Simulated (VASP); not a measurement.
# Ba (Pm-3m) in VASP: settings compared, part 2 of 3

VASP 6.6.1. Earlier steps stand in the parts before.

### 3 Single point, PBEsol+D3(BJ)

This run uses another cell than the first one, of 48.05 Å³/atom, 0.965 times its volume.

File INCAR:

```
SYSTEM = Ba
ALGO = Normal
EDIFF = 1E-7
ENCUT = 520
GGA = PS
ISIF = 2
ISMEAR = -1
IVDW = 12
LASPH = .True.
LCHARG = .True.
LELF = .True.
LREAL = .False.
LVHAR = .True.
LWAVE = .False.
NBANDS = 11
NELM = 100
PREC = Accurate
SIGMA = 0.05
```

File KPOINTS:

```
k-points
0
Gamma
  7 7 7
  0 0 0
```

File POSCAR:

```
Ba
1.0
    3.6354864317      0.0000000000      0.0000000000
    0.0000000000      3.6354864317      0.0000000000
    0.0000000000      0.0000000000      3.6354864317
Ba
1
Direct
    0.0000000000      0.0000000000      0.0000000000
```

Potentials or basis: VASP PAW PBE potentials, release 64 (Ba_sv).

Started as:

```console
> cat potpaw_PBE.64/Ba_sv/POTCAR > POTCAR
> mpirun -np 1 vasp_std > vasp.out
```

OUTCAR:

```text
SYSTEM = Ba
   EDIFF = 1E-7
   ENCUT = 520
   GGA = PS
   ISIF = 2
   ISMEAR = -1
   IVDW = 12
   LASPH = .True.
   LREAL = .False.
   NELM = 100
   PREC = Accurate
 IVDW          = 12

 ion  position               nearest neighbor table
   1  0.000  0.000  0.000-

  LATTYP: Found a simple cubic cell.
 ALAT       =     3.6354864317

  Lattice vectors:

 A1 = (   3.6354864317,   0.0000000000,   0.0000000000)
 A2 = (   0.0000000000,   3.6354864317,   0.0000000000)
 A3 = (   0.0000000000,   0.0000000000,   3.6354864317)

Analysis of symmetry for initial positions (statically):
=====================================================================
 Subroutine PRICEL returns:
 Original cell was already a primitive cell.

 Routine SETGRP: Setting up the symmetry group for a
 simple cubic supercell.

 Subroutine GETGRP returns: Found 48 space group operations
 (whereof 48 operations were pure point group operations)
 out of a pool of 48 trial point group operations.

The static configuration has the point symmetry O_h .

Analysis of symmetry for dynamics (positions and initial velocities):
=====================================================================
 Subroutine PRICEL returns:
 Original cell was already a primitive cell.

 Routine SETGRP: Setting up the symmetry group for a
 simple cubic supercell.

 Subroutine GETGRP returns: Found 48 space group operations
 (whereof 48 operations were pure point group operations)
 out of a pool of 48 trial point group operations.

The dynamic configuration has the point symmetry O_h .

 Subroutine INISYM returns: Found 48 space group operations
 (whereof 48 operations are pure point group operations),
 and found     1 'primitive' translations

----------------------------------------------------------------------------------------

                                     Primitive cell

  volume of cell :      48.0494

  direct lattice vectors                    reciprocal lattice vectors
     3.635486432  0.000000000  0.000000000     0.275066355  0.000000000  0.000000000
     0.000000000  3.635486432  0.000000000     0.000000000  0.275066355  0.000000000
     0.000000000  0.000000000  3.635486432     0.000000000  0.000000000  0.275066355

  length of vectors
     3.635486432  3.635486432  3.635486432     0.275066355  0.275066355  0.275066355

  position of ions in fractional coordinates (direct lattice)
     0.000000000  0.000000000  0.000000000

  ion indices of the primitive-cell ions
   primitive index   ion index
                 1           1

----------------------------------------------------------------------------------------

 KPOINTS: k-points

Automatic generation of k-mesh.
 Grid dimensions read from file:
 generate k-points for:    7    7    7

 Generating k-lattice:

  Cartesian coordinates                     Fractional coordinates (reciprocal lattice)
     0.039295194  0.000000000  0.000000000     0.142857143  0.000000000  0.000000000
     0.000000000  0.039295194  0.000000000     0.000000000  0.142857143  0.000000000
     0.000000000  0.000000000  0.039295194     0.000000000  0.000000000  0.142857143

  Length of vectors
     0.039295194  0.039295194  0.039295194

  Shift w.r.t. Gamma in fractional coordinates (k-lattice)
     0.000000000  0.000000000  0.000000000

 Subroutine IBZKPT returns following result:
 ===========================================

 Found     20 irreducible k-points:

 Following reciprocal coordinates:
            Coordinates               Weight
  0.000000  0.000000  0.000000      1.000000
  0.142857  0.000000  0.000000      6.000000
  0.285714  0.000000  0.000000      6.000000
  0.428571  0.000000  0.000000      6.000000
  0.142857  0.142857  0.000000     12.000000
  0.285714  0.142857  0.000000     24.000000
[... 12 lines left out ...]
  0.428571  0.428571  0.285714     24.000000
  0.428571  0.428571  0.428571      8.000000
   k-points           NKPTS =     20   k-points in BZ     NKDIM =     20   number of bands    NBANDS=     11
   number of dos      NEDOS =    301   number of ions     NIONS =      1
   total plane-waves  NPLWV =  21952
   dimension x,y,z NGX =    28 NGY =   28 NGZ =   28
   dimension x,y,z NGXF=    56 NGYF=   56 NGZF=   56
   ions per type =               1
   NGX,Y,Z   is equivalent  to a cutoff of  12.80, 12.80, 12.80 a.u.
   NGXF,Y,Z  is equivalent  to a cutoff of  25.61, 25.61, 25.61 a.u.
 SYSTEM =  Ba
   PREC   = accura    normal or accurate (medium, high low for compatibility)
   ISTART =      0    job   : 0-new  1-cont  2-samecut
   ICHARG =      2    charge: 1-file 2-atom 10-const
   ISPIN  =      1    spin polarized calculation?
   LNONCOLLINEAR =      F non collinear calculations
   LSORBIT =      F    spin-orbit coupling
   LASPH  =      T    aspherical Exc in radial PAW
   ENCUT  =  520.0 eV  38.22 Ry    6.18 a.u.   6.76  6.76  6.76*2*pi/ulx,y,z
   NELM   =    100;   NELMIN=  2; NELMDL= -5     # of ELM steps
   EDIFF  = 0.1E-06   stopping-criterion for ELM
   LREAL  =      F    real-space projection
   EDIFFG = 0.1E-05   stopping-criterion for IOM
   NSW    =      0    number of steps for IOM
   IBRION =     -1    ionic relax: 0-MD 1-quasi-New 2-CG
   NFREE  =      0    steps in history (QN), initial steepest desc. (CG)
   ISIF   =      2    stress and relaxation
   ISYM   =      2    0-nonsym 1-usesym 2-fastsym
   POTIM  = 0.5000    time-step for ionic-motion
   TEBEG  =    0.0;   TEEND  =   0.0 temperature during run
   PSTRESS=    0.0 pullay stress
   NELECT =      10.0000    total number of electrons
   NUPDOWN=      -1.0000    fix difference up-down
   EMIN   =  10.00;   EMAX   =-10.00  energy-range for DOS
   EFERMI =   0.00;   METHOD = LEGACY
   ISMEAR =    -1;   SIGMA  =   0.05  broadening in eV -4-tet -1-fermi 0-gaus
   EFERMI_NEDOS =   21; number of points for ismear=-14 and -15
   IALGO  =     38    algorithm
   IMIX   =      4    mixing-type and parameters
     AMIX     =   0.40;   BMIX     =  1.00
     AMIX_MAG =   1.60;   BMIX_MAG =  1.00
  volume/ion in A,a.u.               =      48.05       324.25
  Fermi-wavevector in a.u.,A,eV,Ry     =   0.970165  1.833346 12.806079  0.941220
  Thomas-Fermi vector in A             =   2.100278
   LORBIT       =      0    0 simple, 1 ext, 2 COOP (PROOUT), +10 PAW based schemes
   GGA     = PS    functional components
   LHFCALC =     F    Hartree Fock is set to
   AEXX    =    0.0000 exact exchange contribution
   IVDW    =    12    specifies the selected vdW correction
   LEPSILON=     F    determine dielectric tensor
   LRPA    =     F    only Hartree local field effects (RPA)
 non-spin polarized calculation
  energy-cutoff  :      520.00
  volume of cell :       48.05
 maximum number of plane-waves:      1309
 NGX is ok and might be reduce to    28
   NGX = 13   NGY = 13   NGZ = 13

 number of electron      10.0000002 magnetization

 Free energy of the ion-electron system (eV)
  ---------------------------------------------------
  ext. energy  EPLUGINS =         0.00000000
  ---------------------------------------------------
  free energy    TOTEN  =        -1.81301964 eV

  energy without entropy =       -1.80518655  energy(sigma->0) =       -1.80910310

 E-fermi :   2.4168     XC(G=0):  -8.4269

 val. band max:        2.3801704906   @ k =   0.1429   0.0000   0.0000
 cond. band min:       2.4826314183   @ k =   0.4286   0.1429   0.1429
 fundamental gap:      0.1024609276
 Fermi energy:         2.4168369515

 k-point     1 :       0.0000    0.0000    0.0000
  band No.  band energies     occupation
      1     -26.4534      2.00000
      2     -10.9406      2.00000
      3     -10.9406      2.00000
      4     -10.9406      2.00000
      5      -0.1312      2.00000
      6       2.2611      1.91492
      7       2.2611      1.91492
      8       8.6887      0.00000
      9       8.6887      0.00000
     10       8.6887      0.00000
     11      11.5933      0.00000
[... 253 lines left out ...]
 k-point    20 :       0.4286    0.4286    0.4286
  band No.  band energies     occupation
      1     -26.0386      2.00000
      2     -11.8877      2.00000
      3     -11.8773      2.00000
      4     -11.8773      2.00000
      5       2.0914      1.99703
      6       2.3371      1.66257
      7       2.3371      1.66257
      8       7.2045      0.00000
      9       9.3598      0.00000
     10       9.3598      0.00000
     11      10.4737      0.00000

------------------------ aborting loop because EDIFF is reached ----------------------------------------

 Edisp (eV)   -0.33195

 E8    (eV) :    -0.2619

  FORCE on cell =-STRESS in cart. coord.  units (eV):
  Direction    XX          YY          ZZ          XY          YZ          ZX
  --------------------------------------------------------------------------------------
  -------------------------------------------------------------------------------------
  Total       0.11463     0.11463     0.11463     0.00000     0.00000    -0.00000
  in kB       3.82211     3.82211     3.82211     0.00000     0.00000    -0.00000
  external pressure =        3.82 kB  Pullay stress =        0.00 kB

 VOLUME and BASIS-vectors are now :
 -----------------------------------------------------------------------------
  energy-cutoff  :      520.00
  volume of cell :       48.05
      direct lattice vectors                 reciprocal lattice vectors
     3.635486432  0.000000000  0.000000000     0.275066355  0.000000000  0.000000000
     0.000000000  3.635486432  0.000000000     0.000000000  0.275066355  0.000000000
     0.000000000  0.000000000  3.635486432     0.000000000  0.000000000  0.275066355

 POSITION                                       TOTAL-FORCE (eV/Angst)
 -----------------------------------------------------------------------------------
      0.00000      0.00000      0.00000         0.000000      0.000000      0.000000
 -----------------------------------------------------------------------------------
    total drift:                                0.000000      0.000000     -0.000000

  FREE ENERGIE OF THE ION-ELECTRON SYSTEM (eV)
  ---------------------------------------------------
  free  energy   TOTEN  =        -2.1449737269 eV

  energy  without entropy=       -2.1371406373  energy(sigma->0) =       -2.14105718
```

It took 8.3 s on 1 thread of Intel Xeon Platinum 8259CL at 2.50GHz (Skylake/Cascade Lake), shared host; peak memory 0.16 GiB.

Results:

```
Free energy                : -2.1450 eV
Pressure                   : 0.4 GPa
Band gap on the k mesh     : zero (band 5 reaches 2.48 eV, above the bottom of band 6 at 2.26 eV)
Dispersion energy per atom : -0.332 eV
```

Caveat: the PAW data sets were made with another functional, which shifts forces and pressure a little; spin-orbit coupling is left out, which moves the levels of the heavy elements; pairwise dispersion overbinds metals, which lowers pressure and volume.

(Continued in part 3 of 3.)
